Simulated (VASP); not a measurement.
# NbSbS (Immm) in VASP: single point with PBE

Aim: the single point of NbSbS with PBE.

Everything below comes from runs of VASP 6.6.1. Logs are shortened: lines on timing, memory, paths and dates and some standing lists are left out, and cuts for length are marked.

**1. The cell of the first run**

Symmetry: Immm, No. 71, orthorhombic system. Conventional cell: a = 3.632 Å, b = 4.991 Å, c = 12.549 Å, α = 90.00°, β = 90.00°, γ = 90.00°. Nb (site symmetry mm2) has 4 Sb at 2.73 Å and 4 S at 2.73 to 2.75 Å and 3 Nb at 3.09 to 3.63 Å within 3.7 Å. Within 3.1 Å of Sb (site symmetry m2m) lie 2 Sb at 2.35 to 2.65 Å and 4 Nb at 2.73 Å. Within 3.7 Å of S (site symmetry mm2) lie 4 Nb at 2.73 to 2.75 Å and 6 S at 3.23 to 3.63 Å and 4 Sb at 3.43 Å.

**2. Single point, PBE, non-collinear spin, typed start**

Contents of INCAR:

```
  PREC = Accurate
  ENCUT = 500
  EDIFF = 1E-6
  ISMEAR = 1
  SIGMA = 0.0114
  LREAL = False
  LASPH = True
  NELM = 200
  ALGO = Normal
  ISIF = 2
  LWAVE = False
  LCHARG = False
  LNONCOLLINEAR = True
  MAGMOM = 0.27 0.589 0.762 0.828 -0.536 -0.162 0 0 0 0 0 0 0 0 0 0 0 0
  LORBIT = 11
  LMAXMIX = 4
  GGA = PE
  NELECT = 46.0
  NBANDS = 64
  GGA_COMPAT = False
  KPAR = 4
```

Contents of KPOINTS:

```
regular mesh
0
Gamma
  5 5 5
```

Contents of POSCAR:

```
NbSbS
1.0
    0.0000000000      0.0000000000      4.9910870000
    3.6316100000      0.0000000000      0.0000000000
    1.8158050000      6.2745100000     -2.4955440000
Nb Sb S
2 2 2
Direct
    0.6232000000      0.8768000000      0.2464000000
    0.3768000000      0.1232000000      0.7536000000
    0.2350000000      0.5000000000      0.0000000000
    0.7650000000      0.5000000000      0.0000000000
    0.2120000000      0.7880000000      0.4240000000
    0.7880000000      0.2120000000      0.5760000000
```

Potentials or basis: VASP PAW PBE potentials, release 64 (Nb_sv, Sb, S).

Launch:

```sh
> cat potpaw_PBE.64/Nb_sv/POTCAR potpaw_PBE.64/Sb/POTCAR potpaw_PBE.64/S/POTCAR > POTCAR
> mpirun -np 4 vasp_ncl > vasp.out
```

OUTCAR:

```text
PREC = Accurate
   ENCUT = 500
   EDIFF = 1E-6
   ISMEAR = 1
   LREAL = False
   LASPH = True
   NELM = 200
   ISIF = 2
   LNONCOLLINEAR = True
   LORBIT = 11
   GGA = PE
   NELECT = 46.0

 ion  position               nearest neighbor table
   1  0.623  0.877  0.246-   3 2.73   3 2.73   4 2.73   4 2.73   5 2.73   5 2.73   6 2.75   6 2.75

   2  0.377  0.123  0.754-   4 2.73   4 2.73   3 2.73   3 2.73   6 2.73   6 2.73   5 2.75   5 2.75

   3  0.235  0.500  0.000-   4 2.35   4 2.65   1 2.73   1 2.73   2 2.73   2 2.73
   4  0.765  0.500  0.000-   3 2.35   3 2.65   2 2.73   2 2.73   1 2.73   1 2.73
   5  0.212  0.788  0.424-   1 2.73   1 2.73   2 2.75   2 2.75
   6  0.788  0.212  0.576-   2 2.73   2 2.73   1 2.75   1 2.75

  LATTYP: Found a body centered orthorhombic cell.
 ALAT       =     3.6316100000
 B/A-ratio  =     1.3743455382
 C/A-ratio  =     3.4554976994

  Lattice vectors:

 A1 = (  -1.8158050000,  -6.2745100000,   2.4955440000)
 A2 = (   1.8158050000,  -6.2745100000,  -2.4955430000)
 A3 = (   1.8158050000,   6.2745100000,   2.4955430000)

Analysis of symmetry for initial positions (statically):
=====================================================================
 Subroutine PRICEL returns:
 Original cell was already a primitive cell.

 Routine SETGRP: Setting up the symmetry group for a
 body centered orthorhombic supercell.

 Subroutine GETGRP returns: Found  8 space group operations
 (whereof  8 operations were pure point group operations)
 out of a pool of  8 trial point group operations.

The static configuration has the point symmetry D_2h.

Analysis of symmetry for dynamics (positions and initial velocities):
=====================================================================
 Subroutine PRICEL returns:
 Original cell was already a primitive cell.

 Routine SETGRP: Setting up the symmetry group for a
 body centered orthorhombic supercell.

 Subroutine GETGRP returns: Found  8 space group operations
 (whereof  8 operations were pure point group operations)
 out of a pool of  8 trial point group operations.

The dynamic configuration has the point symmetry D_2h.

Analysis of structural, dynamic, and magnetic symmetry:
=====================================================================
 Subroutine PRICEL returns:
 Original cell was already a primitive cell.

 Routine SETGRP: Setting up the symmetry group for a
 body centered orthorhombic supercell.

 Subroutine GETGRP returns: Found  1 space group operations
 (whereof  1 operations were pure point group operations)
 out of a pool of  8 trial point group operations.

The overall configuration has the point symmetry C_1 .

 Subroutine INISYM returns: Found  1 space group operations
 (whereof  1 operations are pure point group operations),
 and found     1 'primitive' translations

----------------------------------------------------------------------------------------

                                     Primitive cell

  volume of cell :     113.7298

  direct lattice vectors                    reciprocal lattice vectors
     0.000000000  0.000000000  4.991087000     0.000000000  0.079687513  0.200357157
     3.631610000  0.000000000  0.000000000     0.275359964 -0.079687498  0.000000000
     1.815805000  6.274510000 -2.495544000     0.000000000  0.159374995  0.000000000

  length of vectors
     4.991087000  3.631610000  6.992450457     0.215622564  0.286658695  0.159374995

  position of ions in fractional coordinates (direct lattice)
     0.623200000  0.876800000  0.246400000
     0.376800000  0.123200000  0.753600000
     0.235000000  0.500000000  0.000000000
     0.765000000  0.500000000  0.000000000
     0.212000000  0.788000000  0.424000000
     0.788000000  0.212000000  0.576000000

  ion indices of the primitive-cell ions
   primitive index   ion index
                 1           1
                 2           2
                 3           3
                 4           4
                 5           5
                 6           6

----------------------------------------------------------------------------------------

 KPOINTS: regular mesh

Automatic generation of k-mesh.
 Grid dimensions read from file:
 generate k-points for:    5    5    5

 Generating k-lattice:

  Cartesian coordinates                     Fractional coordinates (reciprocal lattice)
     0.000000000  0.015937503  0.040071431     0.200000000  0.000000000  0.000000000
     0.055071993 -0.015937500  0.000000000     0.000000000  0.200000000  0.000000000
     0.000000000  0.031874999  0.000000000     0.000000000  0.000000000  0.200000000

  Length of vectors
     0.043124513  0.057331739  0.031874999

  Shift w.r.t. Gamma in fractional coordinates (k-lattice)
     0.000000000  0.000000000  0.000000000

 Subroutine IBZKPT returns following result:
 ===========================================

 Found    125 irreducible k-points:

 Following reciprocal coordinates:
            Coordinates               Weight
  0.000000  0.000000  0.000000      1.000000
  0.200000  0.000000 -0.000000      1.000000
 -0.200000  0.000000  0.000000      1.000000
  0.200000  0.000000 -0.200000      1.000000
 -0.200000  0.000000  0.200000      1.000000
  0.400000  0.000000  0.000000      1.000000
[... 16 lines left out ...]
 -0.400000  0.200000  0.400000      1.000000
 -0.400000 -0.200000  0.200000      1.000000
 [... further k-points ...]
   k-points           NKPTS =    125   k-points in BZ     NKDIM =    125   number of bands    NBANDS=     64
   number of dos      NEDOS =    301   number of ions     NIONS =      6
   total plane-waves  NPLWV =  54432
   dimension x,y,z NGX =    36 NGY =   28 NGZ =   54
   dimension x,y,z NGXF=    72 NGYF=   56 NGZF=  108
   ions per type =               2   2   2
   NGX,Y,Z   is equivalent  to a cutoff of  11.99, 12.82, 12.84 a.u.
   NGXF,Y,Z  is equivalent  to a cutoff of  23.98, 25.64, 25.68 a.u.
 SYSTEM =  unknown system
   PREC   = accura    normal or accurate (medium, high low for compatibility)
   ISTART =      0    job   : 0-new  1-cont  2-samecut
   ICHARG =      2    charge: 1-file 2-atom 10-const
   ISPIN  =      1    spin polarized calculation?
   LNONCOLLINEAR =      T non collinear calculations
   LSORBIT =      F    spin-orbit coupling
   LASPH  =      T    aspherical Exc in radial PAW
   ENCUT  =  500.0 eV  36.75 Ry    6.06 a.u.   9.10  6.62 12.75*2*pi/ulx,y,z
   NELM   =    200;   NELMIN=  2; NELMDL= -5     # of ELM steps
   EDIFF  = 0.1E-05   stopping-criterion for ELM
   LREAL  =      F    real-space projection
   EDIFFG = 0.1E-04   stopping-criterion for IOM
   NSW    =      0    number of steps for IOM
   IBRION =     -1    ionic relax: 0-MD 1-quasi-New 2-CG
   NFREE  =      0    steps in history (QN), initial steepest desc. (CG)
   ISIF   =      2    stress and relaxation
   ISYM   =      2    0-nonsym 1-usesym 2-fastsym
   POTIM  = 0.5000    time-step for ionic-motion
   TEBEG  =    0.0;   TEEND  =   0.0 temperature during run
   PSTRESS=    0.0 pullay stress
   NELECT =      46.0000    total number of electrons
   NUPDOWN=      -1.0000    fix difference up-down
   EMIN   =  10.00;   EMAX   =-10.00  energy-range for DOS
   EFERMI =   0.00;   METHOD = LEGACY
   ISMEAR =     1;   SIGMA  =   0.01  broadening in eV -4-tet -1-fermi 0-gaus
   EFERMI_NEDOS =   21; number of points for ismear=-14 and -15
   IALGO  =     38    algorithm
   IMIX   =      4    mixing-type and parameters
     AMIX     =   0.40;   BMIX     =  1.00
     AMIX_MAG =   1.60;   BMIX_MAG =  1.00
  volume/ion in A,a.u.               =      18.95       127.91
  Fermi-wavevector in a.u.,A,eV,Ry     =   1.210699  2.287889 19.943300  1.465791
  Thomas-Fermi vector in A             =   2.346237
   LORBIT       =     11    0 simple, 1 ext, 2 COOP (PROOUT), +10 PAW based schemes
   GGA     = PE    functional components
   LHFCALC =     F    Hartree Fock is set to
   AEXX    =    0.0000 exact exchange contribution
   IVDW    =     0    specifies the selected vdW correction
   LEPSILON=     F    determine dielectric tensor
   LRPA    =     F    only Hartree local field effects (RPA)
 Methfessel and Paxton  Order N= 1 SIGMA  =   0.01
  energy-cutoff  :      500.00
  volume of cell :      113.73
 maximum number of plane-waves:      5822
   NGX = 19   NGY = 13   NGZ = 25

 number of electron      45.9999999 magnetization      -0.0013154     -0.0000283     -0.0005684

 number of electron      45.9999999 magnetization       0.0033653      0.0001124      0.0018271

 Free energy of the ion-electron system (eV)
  ---------------------------------------------------
  ext. energy  EPLUGINS =         0.00000000
  ---------------------------------------------------
  free energy    TOTEN  =       -56.75878938 eV

  energy without entropy =      -56.75871829  energy(sigma->0) =      -56.75876568

 E-fermi :   9.1209     XC(G=0): -11.0835

 val. band max:        9.1159752353   @ k =  -0.2000   0.0000   0.0000
 cond. band min:       9.1459883612   @ k =   0.2000   0.0000   0.4000
 fundamental gap:      0.0300131259
 Fermi energy:         9.1208633287

 k-point     1 :       0.0000    0.0000    0.0000
  band No.  band energies     occupation
      1     -45.9213      1.00000
      2     -45.9207      1.00000
      3     -45.8969      1.00000
      4     -45.8963      1.00000
      5     -22.1197      1.00000
      6     -22.1189      1.00000
[... 50 lines left out ...]
     57      12.1122      0.00000
     58      12.1128      0.00000

 k-point     2 :       0.2000    0.0000   -0.0000
  band No.  band energies     occupation
      1     -45.9212      1.00000
      2     -45.9206      1.00000
      3     -45.8969      1.00000
      4     -45.8964      1.00000
      5     -22.1175      1.00000
      6     -22.1167      1.00000
[... 50 lines left out ...]
     57      12.0035      0.00000
     58      12.0042      0.00000
[... 1279 lines left out ...]
     57      12.6464      0.00000
     58      12.6472      0.00000

 k-point    24 :      -0.4000   -0.2000    0.2000
  band No.  band energies     occupation
      1     -45.9188      1.00000
      2     -45.9182      1.00000
      3     -45.8951      1.00000
      4     -45.8945      1.00000
      5     -22.1057      1.00000
      6     -22.1049      1.00000
[... 50 lines left out ...]
     57      12.6464      0.00000
     58      12.6471      0.00000

 [... further k-points ...]

 [bands above 58 left out]

------------------------ aborting loop because EDIFF is reached ----------------------------------------

  FORCE on cell =-STRESS in cart. coord.  units (eV):
  Direction    XX          YY          ZZ          XY          YZ          ZX
  --------------------------------------------------------------------------------------
  -------------------------------------------------------------------------------------
  Total      -22.7517069    -28.3519553     -1.4070068      0.0000350      0.0001002      0.0000471
  in kB     -320.5165109   -399.4104639    -19.8213218      0.0004929      0.0014115      0.0006636
  external PRESSURE =    -246.5827655 kB  Pullay stress =       0.0000000 kB

 VOLUME and BASIS-vectors are now :
 -----------------------------------------------------------------------------
  energy-cutoff  :      500.00
  volume of cell :      113.73
      direct lattice vectors                 reciprocal lattice vectors
     0.000000000  0.000000000  4.991087000     0.000000000  0.079687513  0.200357157
     3.631610000  0.000000000  0.000000000     0.275359964 -0.079687498  0.000000000
     1.815805000  6.274510000 -2.495544000     0.000000000  0.159374995  0.000000000

 POSITION                                       TOTAL-FORCE (eV/Angst)
 -----------------------------------------------------------------------------------
      3.63161      1.54604      2.49554        -0.000045      5.227972      0.000030
      1.81580      4.72847     -0.00000         0.000045     -5.227556     -0.000030
      1.81580      0.00000      1.17291         0.000003     -0.000141      2.239989
      1.81580      0.00000      3.81818        -0.000002     -0.000134     -2.239988
      3.63161      2.66039     -0.00000        -0.000013      0.339844      0.000010
      1.81581      3.61412      2.49554         0.000013     -0.339985     -0.000011
 -----------------------------------------------------------------------------------
    total drift:                               -0.000000     -0.000317     -0.000002

  FREE ENERGIE OF THE ION-ELECTRON SYSTEM (eV)
  ---------------------------------------------------
  free  energy   TOTEN  =       -56.7587893791 eV

  energy  without entropy=      -56.7587182939  energy(sigma->0) =      -56.75876568

 total charge

# of ion       s       p       d       tot
------------------------------------------
    1        2.140   6.001   2.243  10.384
    2        2.140   6.001   2.243  10.384
    3        1.120   1.428   0.084   2.632
    4        1.120   1.428   0.084   2.632
    5        1.339   2.181   0.000   3.520
    6        1.339   2.181   0.000   3.520
--------------------------------------------------
tot          9.198  19.220   4.654  33.072

 magnetization (x)

# of ion       s       p       d       tot
------------------------------------------
    1        0.000   0.000   0.001   0.001
    2        0.000   0.000   0.001   0.001
    3        0.000   0.000   0.000   0.000
    4        0.000   0.000   0.000   0.000
    5       -0.000   0.000   0.000   0.000
    6       -0.000   0.000   0.000   0.000
--------------------------------------------------
tot          0.000   0.001   0.001   0.002

 magnetization (y)

# of ion       s       p       d       tot
------------------------------------------
    1        0.000   0.000   0.000   0.000
    2       -0.000   0.000   0.000   0.000
    3        0.000   0.000   0.000   0.000
    4        0.000   0.000   0.000   0.000
    5       -0.000   0.000   0.000   0.000
    6        0.000   0.000   0.000   0.000
--------------------------------------------------
tot          0.000   0.000   0.000   0.000

 magnetization (z)

# of ion       s       p       d       tot
------------------------------------------
    1        0.000   0.000   0.000   0.000
    2        0.000   0.000   0.000   0.000
    3        0.000   0.000   0.000   0.000
    4        0.000   0.000   0.000   0.000
    5       -0.000   0.000   0.000   0.000
    6       -0.000   0.000   0.000   0.000
--------------------------------------------------
tot          0.000   0.000   0.001   0.001
```

It took 10 min on 4 MPI ranks of Intel Xeon Platinum 8259CL at 2.50GHz (Skylake/Cascade Lake), shared host; peak memory 1.3 GiB.

What came out:

```
Free energy                                           : -56.7588 eV
Largest force                                         : 5.228 eV/Å
Net moment                                            : 0.00 μB per cell
Valence electrons inside the program's atomic spheres : Nb 10.38; Sb 2.63; S 3.52
```

Forces on the atoms (eV/Å):
```
Nb   0.000  5.228  0.000
Nb   0.000 -5.228  0.000
Sb   0.000  0.000  2.240
Sb   0.000  0.000 -2.240
S    0.000  0.340  0.000
S    0.000 -0.340  0.000
```

Moments on the atoms (μB; x, y, z):
```
Nb  0.00 0.00 0.00
Nb  0.00 0.00 0.00
Sb  0.00 0.00 0.00
Sb  0.00 0.00 0.00
S   0.00 0.00 0.00
S   0.00 0.00 0.00
```

Caveat: the k points lie up to 0.36 Å⁻¹ apart, too coarse for converged energies and pressures of a metal; the cell carries a net charge on a neutralising background, which shifts energy and pressure; the cell is charged against a uniform background, so pressure and absolute levels hang on convention; spin-orbit coupling is left out, which moves the levels of the heavy elements; forces of over 1 eV/Å act on the atoms, so gaps and moduli don't describe the material at rest.
